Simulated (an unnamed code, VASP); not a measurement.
# One calculation of FeIBr, two programs

POSCAR

```
FeIBr
1.0
    3.6479053595      0.0000000000      0.0000000000
   -1.8239526797      3.1591787119      0.0000000000
    0.0000000000      0.0000000000     30.5051164816
Fe Br I
1 1 1
Direct
    0.3333333333      0.6666666667      0.2906692211
    0.6666666667      0.3333333333      0.3486891758
    0.6666666667      0.3333333333      0.2457390266
```

Contents of INCAR.step1:

```
SYSTEM = FeIBr
PREC = Accurate ; ENCUT = 520
ISMEAR = 0 ; SIGMA = 0.01
LREAL = .False. ; LASPH = .True.
NELM = 100 ; LDIPOL = .True.
IDIPOL = 3 ; DIPOL = 0.5 0.5 0.295
NBANDS = 18 ; GGA = PE
ALGO = Normal ; EDIFF = 1E-4
LWAVE = .True. ; LCHARG = .False.
```

The input INCAR.step2:

```
SYSTEM = FeIBr
PREC = Accurate ; ENCUT = 520
EDIFF = 1E-6 ; ISMEAR = 0
SIGMA = 0.01 ; LREAL = .False.
LASPH = .True. ; NELM = 100
ALGO = Normal ; ISIF = 2
LWAVE = .False. ; LCHARG = .False.
LDIPOL = .True. ; IDIPOL = 3
DIPOL = 0.5 0.5 0.295 ; METAGGA = R2SCAN
LMIXTAU = .True. ; NBANDS = 18
ISTART = 1
```

Contents of KPOINTS:

```
Automatic mesh
0
Gamma
  12 12 1
  0 0 0
```

Input for the unnamed code:

```yaml
crystal:
  lattice:
    - [3.6479053595, 0.0, 0.0]
    - [-1.8239526797, 3.1591787119, 0.0]
    - [0.0, 0.0, 30.5051164816]
  atoms:
    - { symbol: Fe, position: [0.3333333333, 0.6666666667, 0.2906692211] }
    - { symbol: Br, position: [0.6666666667, 0.3333333333, 0.3486891758] }
    - { symbol: I, position: [0.6666666667, 0.3333333333, 0.2457390266] }
  periodic: [true, true, false]
kpoints:
  mp_grid: { grid: [12, 12, 1] }
  band_path:
    path:
      - [0.0, 0.0, 0.0]
      - [0.5, 0.0, 0.0]
      - [0.3333333333, 0.3333333333, 0.0]
      - [0.166667, 0.171875, 0.0]
    npoints: 1
hamiltonian:
  xc: r2scan
scf:
  occupations: { method: fixed }
  n_extra_bands: 4
output:
  forces: true
  stress: true
  eigenvalues: true
  write_density: true
  write_potential: true
  elf: true
  volumetric_format: npy
```

Alike in both runs: task single point; functional r2SCAN; k mesh 12 × 12 × 1; no spin polarisation.

|  | VASP | unnamed code |
| --- | --- | --- |
| version | VASP 6.6.1 | unnamed code |
| potentials or method | VASP PAW PBE potentials, release 64 (Fe, Br, I) | plane waves, PAW |
| plane-wave cutoff (eV) | 520 | 500 |
| occupations | gaussian, width 0.01 eV | fixed |
| valence electrons in the cell | 22 | 40 |

|  | VASP | unnamed code | unnamed code less VASP |
| --- | --- | --- | --- |
| gap on the k mesh at the Fermi level (eV) | 0.64 | 0.66 | +0.017 |
| rms of the force components (eV/Å) | 0.013 | 0.001 | -0.0120 |

VASP's potentials were made for PBE, not for r2SCAN. Atom by atom the forces differ by 0.013 eV/Å (rms over components). VASP's potentials hold 22 valence electrons a cell and the unnamed code's 40, so a difference there can come from the potentials and not from the codes. The unnamed code's warnings: xc potential rough in thin density.

Spin-orbit coupling is off throughout.

How long it took:

|  | unnamed code | VASP |
| --- | --- | --- |
| wall time | 5.2 s | not given |
| run on | 4 threads | 1 core |
| processor | AMD EPYC 9R45 (Zen 5) | AMD EPYC 7R13 |
| launch command | `dft run input.yaml --threads 4 --pin off --max-ram 5529MiB --backend cpu --events-out ev --progress --plain --runs-dir out` | `mpirun -np 1 vasp_std > vasp.out` |

Each time is that of a single run on a shared host, so it is rough. A run may also have computed things that aren't shown. The unnamed code was a development build.
